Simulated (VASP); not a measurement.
# MoSeS in VASP: single point with PBEsol+D4

Aim: the single point of MoSeS with PBEsol+D4.

All numbers are computed with VASP 6.6.1; they aren't measurements. Logs are shortened: lines on timing, memory, paths and dates and some standing lists are left out, and cuts for length are marked.

## 1. The cell of the first run

The cell holds a slab with vacuum, 3 atoms: a = 3.185 Å, b = 3.185 Å, c = 32.538 Å, α = 90.00°, β = 90.00°, γ = 120.00°.

## 2. Single point, PBEsol+D4

INCAR

```
SYSTEM = MoSeS
ALGO = Normal
DIPOL = 0.5 0.5 0.698
EDIFF = 1E-6
ENCUT = 400
GGA = PS
GGA_COMPAT = .FALSE.
IDIPOL = 3
ISIF = 2
ISMEAR = 0
IVDW = 13
LASPH = .TRUE.
LCHARG = .FALSE.
LDIPOL = .TRUE.
LREAL = .FALSE.
LWAVE = .FALSE.
NBANDS = 20
NELM = 120
NELMDL = -8
PREC = Accurate
SIGMA = 0.04
```

KPOINTS

```
k-points
0
G
  12 12 1
  0 0 0
```

POSCAR

```
MoSeS
1.0
    3.1854261521      0.0000000000      0.0000000000
   -1.5927130761      2.7586599696      0.0000000000
    0.0000000000      0.0000000000     32.5381009861
S Mo Se
1 1 1
Direct
    0.3333333333      0.6666666667      0.6468057441
    0.6666666667      0.3333333333      0.6976320013
    0.3333333333      0.6666666667      0.7495090834
```

Potentials or basis: VASP PAW PBE potentials, release 64 (S, Mo_sv, Se).

On the command line:

```
> cat potpaw_PBE.64/S/POTCAR potpaw_PBE.64/Mo_sv/POTCAR potpaw_PBE.64/Se/POTCAR > POTCAR
> mpirun -np 1 vasp_std > vasp.out
```

OUTCAR:

```text
SYSTEM = MoSeS
   EDIFF = 1E-6
   ENCUT = 400
   GGA = PS
   ISIF = 2
   ISMEAR = 0
   IVDW = 13
   LASPH = .TRUE.
   LREAL = .FALSE.
   NELM = 120
   NELMDL = -8
   PREC = Accurate

 ion  position               nearest neighbor table
   1  0.333  0.667  0.647-   2 2.47   2 2.47   2 2.47
   2  0.667  0.333  0.698-   1 2.47   1 2.47   1 2.47   3 2.50   3 2.50   3 2.50
   3  0.333  0.667  0.750-   2 2.50   2 2.50   2 2.50

  LATTYP: Found a hexagonal cell.
 ALAT       =     3.1854261521
 C/A-ratio  =    10.2146775447

  Lattice vectors:

 A1 = (   3.1854261521,   0.0000000000,   0.0000000000)
 A2 = (  -1.5927130761,   2.7586599696,   0.0000000000)
 A3 = (   0.0000000000,   0.0000000000,  32.5381009861)

Analysis of symmetry for initial positions (statically):
=====================================================================
 Subroutine PRICEL returns:
 Original cell was already a primitive cell.

 Routine SETGRP: Setting up the symmetry group for a
 hexagonal supercell.

 Subroutine GETGRP returns: Found  6 space group operations
 (whereof  6 operations were pure point group operations)
 out of a pool of 24 trial point group operations.

The static configuration has the point symmetry C_3v.

Analysis of symmetry for dynamics (positions and initial velocities):
=====================================================================
 Subroutine PRICEL returns:
 Original cell was already a primitive cell.

 Routine SETGRP: Setting up the symmetry group for a
 hexagonal supercell.

 Subroutine GETGRP returns: Found  6 space group operations
 (whereof  6 operations were pure point group operations)
 out of a pool of 24 trial point group operations.

The dynamic configuration has the point symmetry C_3v.

 Subroutine INISYM returns: Found  6 space group operations
 (whereof  6 operations are pure point group operations),
 and found     1 'primitive' translations

----------------------------------------------------------------------------------------

                                     Primitive cell

  volume of cell :     285.9288

  direct lattice vectors                    reciprocal lattice vectors
     3.185426152  0.000000000  0.000000000     0.313929739  0.181247419  0.000000000
    -1.592713076  2.758659970  0.000000000     0.000000000  0.362494838  0.000000000
     0.000000000  0.000000000 32.538100986     0.000000000  0.000000000  0.030733201

  length of vectors
     3.185426152  3.185426152 32.538100986     0.362494838  0.362494838  0.030733201

  position of ions in fractional coordinates (direct lattice)
     0.333333333  0.666666667  0.646805744
     0.666666667  0.333333333  0.697632001
     0.333333333  0.666666667  0.749509083

  ion indices of the primitive-cell ions
   primitive index   ion index
                 1           1
                 2           2
                 3           3

----------------------------------------------------------------------------------------

 KPOINTS: k-points

Automatic generation of k-mesh.
 Grid dimensions read from file:
 generate k-points for:   12   12    1

 Generating k-lattice:

  Cartesian coordinates                     Fractional coordinates (reciprocal lattice)
     0.026160812  0.015103952  0.000000000     0.083333333  0.000000000  0.000000000
     0.000000000  0.030207903  0.000000000     0.000000000  0.083333333  0.000000000
     0.000000000  0.000000000  0.030733201     0.000000000  0.000000000  1.000000000

  Length of vectors
     0.030207903  0.030207903  0.030733201

  Shift w.r.t. Gamma in fractional coordinates (k-lattice)
     0.000000000  0.000000000  0.000000000

 Subroutine IBZKPT returns following result:
 ===========================================

 Found     19 irreducible k-points:

 Following reciprocal coordinates:
            Coordinates               Weight
  0.000000  0.000000  0.000000      1.000000
  0.083333  0.000000  0.000000      6.000000
  0.166667 -0.000000  0.000000      6.000000
  0.250000  0.000000  0.000000      6.000000
  0.333333  0.000000  0.000000      6.000000
  0.416667  0.000000  0.000000      6.000000
[... 11 lines left out ...]
  0.333333  0.250000  0.000000     12.000000
  0.333333  0.333333  0.000000      2.000000
   k-points           NKPTS =     19   k-points in BZ     NKDIM =     19   number of bands    NBANDS=     20
   number of dos      NEDOS =    301   number of ions     NIONS =      3
   total plane-waves  NPLWV = 124416
   dimension x,y,z NGX =    24 NGY =   24 NGZ =  216
   dimension x,y,z NGXF=    48 NGYF=   48 NGZF=  432
   ions per type =               1   1   1
   NGX,Y,Z   is equivalent  to a cutoff of  12.53, 12.53, 11.04 a.u.
   NGXF,Y,Z  is equivalent  to a cutoff of  25.05, 25.05, 22.07 a.u.
 SYSTEM =  MoSeS
   PREC   = accura    normal or accurate (medium, high low for compatibility)
   ISTART =      0    job   : 0-new  1-cont  2-samecut
   ICHARG =      2    charge: 1-file 2-atom 10-const
   ISPIN  =      1    spin polarized calculation?
   LNONCOLLINEAR =      F non collinear calculations
   LSORBIT =      F    spin-orbit coupling
   LASPH  =      T    aspherical Exc in radial PAW
   ENCUT  =  400.0 eV  29.40 Ry    5.42 a.u.   5.19  5.19 53.06*2*pi/ulx,y,z
   NELM   =    120;   NELMIN=  2; NELMDL= -8     # of ELM steps
   EDIFF  = 0.1E-05   stopping-criterion for ELM
   LREAL  =      F    real-space projection
   EDIFFG = 0.1E-04   stopping-criterion for IOM
   NSW    =      0    number of steps for IOM
   IBRION =     -1    ionic relax: 0-MD 1-quasi-New 2-CG
   NFREE  =      0    steps in history (QN), initial steepest desc. (CG)
   ISIF   =      2    stress and relaxation
   ISYM   =      2    0-nonsym 1-usesym 2-fastsym
   POTIM  = 0.5000    time-step for ionic-motion
   TEBEG  =    0.0;   TEEND  =   0.0 temperature during run
   PSTRESS=    0.0 pullay stress
   NELECT =      26.0000    total number of electrons
   NUPDOWN=      -1.0000    fix difference up-down
   EMIN   =  10.00;   EMAX   =-10.00  energy-range for DOS
   EFERMI =   0.00;   METHOD = LEGACY
   ISMEAR =     0;   SIGMA  =   0.04  broadening in eV -4-tet -1-fermi 0-gaus
   EFERMI_NEDOS =   21; number of points for ismear=-14 and -15
   IALGO  =     38    algorithm
   IMIX   =      4    mixing-type and parameters
     AMIX     =   0.40;   BMIX     =  1.00
     AMIX_MAG =   1.60;   BMIX_MAG =  1.00
  volume/ion in A,a.u.               =      95.31       643.18
  Fermi-wavevector in a.u.,A,eV,Ry     =   0.736173  1.391166  7.373690  0.541951
  Thomas-Fermi vector in A             =   1.829548
   LORBIT       =      0    0 simple, 1 ext, 2 COOP (PROOUT), +10 PAW based schemes
   GGA     = PS    functional components
   LHFCALC =     F    Hartree Fock is set to
   AEXX    =    0.0000 exact exchange contribution
   IVDW    =    13    specifies the selected vdW correction
   LEPSILON=     F    determine dielectric tensor
   LRPA    =     F    only Hartree local field effects (RPA)
 non-spin polarized calculation
 Gauss-broadening in eV      SIGMA  =   0.04
  energy-cutoff  :      400.00
  volume of cell :      285.93
 maximum number of plane-waves:      5231
 NGX is ok and might be reduce to    24
   NGX = 11   NGY = 11   NGZ =107

 number of electron      25.9999998 magnetization

 dipolmoment           0.000000      0.000000     -0.030336 electrons x Angstroem

 Free energy of the ion-electron system (eV)
  ---------------------------------------------------
  ext. energy  EPLUGINS =         0.00000000
  ---------------------------------------------------
  free energy    TOTEN  =       -22.36010974 eV

  energy without entropy =      -22.36010974  energy(sigma->0) =      -22.36010974

 E-fermi :  -2.9176     XC(G=0):  -2.4907

 val. band max:       -3.1731143617   @ k =   0.3333   0.3333   0.0000
 cond. band min:      -1.6232421802   @ k =   0.1667   0.1667   0.0000
 fundamental gap:      1.5498721816
 Fermi energy:        -2.9176417944

 k-point     1 :       0.0000    0.0000    0.0000
  band No.  band energies     occupation
      1     -63.9168      2.00000
      2     -38.1303      2.00000
      3     -37.8588      2.00000
      4     -37.8588      2.00000
      5     -17.5771      2.00000
      6     -16.2280      2.00000
[... 12 lines left out ...]
     19       2.2208      0.00000
     20       2.3142      0.00000

 k-point     2 :       0.0833    0.0000    0.0000
  band No.  band energies     occupation
      1     -63.9144      2.00000
      2     -38.1255      2.00000
      3     -37.8835      2.00000
      4     -37.8644      2.00000
      5     -17.4737      2.00000
      6     -16.1686      2.00000
[... 12 lines left out ...]
     19       2.3746      0.00000
     20       2.4666      0.00000

 k-point     3 :       0.1667   -0.0000    0.0000
  band No.  band energies     occupation
      1     -63.9076      2.00000
      2     -38.1119      2.00000
      3     -37.9510      2.00000
      4     -37.8799      2.00000
      5     -17.1777      2.00000
      6     -15.9979      2.00000
[... 12 lines left out ...]
     19       2.7889      0.00000
     20       2.8762      0.00000

 k-point     4 :       0.2500    0.0000    0.0000
  band No.  band energies     occupation
      1     -63.8984      2.00000
      2     -38.0935      2.00000
      3     -38.0419      2.00000
      4     -37.9011      2.00000
      5     -16.7341      2.00000
      6     -15.7402      2.00000
[... 314 lines left out ...]
 k-point    18 :       0.3333    0.2500    0.0000
  band No.  band energies     occupation
      1     -63.8765      2.00000
      2     -38.1576      2.00000
      3     -38.0495      2.00000
      4     -38.0483      2.00000
      5     -15.4479      2.00000
      6     -14.9066      2.00000
[... 12 lines left out ...]
     19       4.6566      0.00000
     20       5.7389      0.00000

 k-point    19 :       0.3333    0.3333    0.0000
  band No.  band energies     occupation
      1     -63.8753      2.00000
      2     -38.1285      2.00000
      3     -38.0925      2.00000
      4     -38.0468      2.00000
      5     -15.3674      2.00000
      6     -14.8421      2.00000
[... 12 lines left out ...]
     19       3.8247      0.00000
     20       6.0966      0.00000

------------------------ aborting loop because EDIFF is reached ----------------------------------------

 vacuum level on the upper side and lower side of the slab       (xc-potential included)        -0.411         0.199

  DFT-D4 for vdW energy calculation

  Edisp (eV):   -0.53537

  FORCE on cell =-STRESS in cart. coord.  units (eV):
  Direction    XX          YY          ZZ          XY          YZ          ZX
  --------------------------------------------------------------------------------------
  -------------------------------------------------------------------------------------
  Total      -0.96866    -0.96866    -3.04415     0.00000    -0.00000     0.00000
  in kB      -5.42779    -5.42779   -17.05764     0.00000    -0.00000     0.00000
  external pressure =       -9.30 kB  Pullay stress =        0.00 kB

 VOLUME and BASIS-vectors are now :
 -----------------------------------------------------------------------------
  energy-cutoff  :      400.00
  volume of cell :      285.93
      direct lattice vectors                 reciprocal lattice vectors
     3.185426152  0.000000000  0.000000000     0.313929739  0.181247419  0.000000000
    -1.592713076  2.758659970  0.000000000     0.000000000  0.362494838  0.000000000
     0.000000000  0.000000000 32.538100986     0.000000000  0.000000000  0.030733201

 POSITION                                       TOTAL-FORCE (eV/Angst)
 -----------------------------------------------------------------------------------
     -0.00000      1.83911     21.04583         0.000000     -0.000000      1.849002
      1.59271      0.91955     22.69962        -0.000000      0.000000     -1.919886
     -0.00000      1.83911     24.38760         0.000000     -0.000000      0.070884
 -----------------------------------------------------------------------------------
    total drift:                               -0.000000      0.000000     -0.000049

  FREE ENERGIE OF THE ION-ELECTRON SYSTEM (eV)
  ---------------------------------------------------
  free  energy   TOTEN  =       -22.8954776311 eV

  energy  without entropy=      -22.8954776311  energy(sigma->0) =      -22.89547763

 vacuum level on the upper side and lower side of the slab         2.004         2.629
```

It took 4.7 min on 1 thread of Intel Xeon 8481C, shared host; peak memory 0.35 GiB.

What came out:

- Free energy: -22.8955 eV
- Largest force: 1.920 eV/Å
- Band gap on the k mesh: 1.55 eV (least direct gap 1.84 eV)
- Dispersion energy per atom: -0.178 eV

Forces in eV/Å, atoms in the order of the input:
```
S    0.000  0.000  1.849
Mo   0.000  0.000 -1.920
Se   0.000  0.000  0.071
```

Caveat: the PAW data sets were made with another functional, which shifts forces and pressure a little.
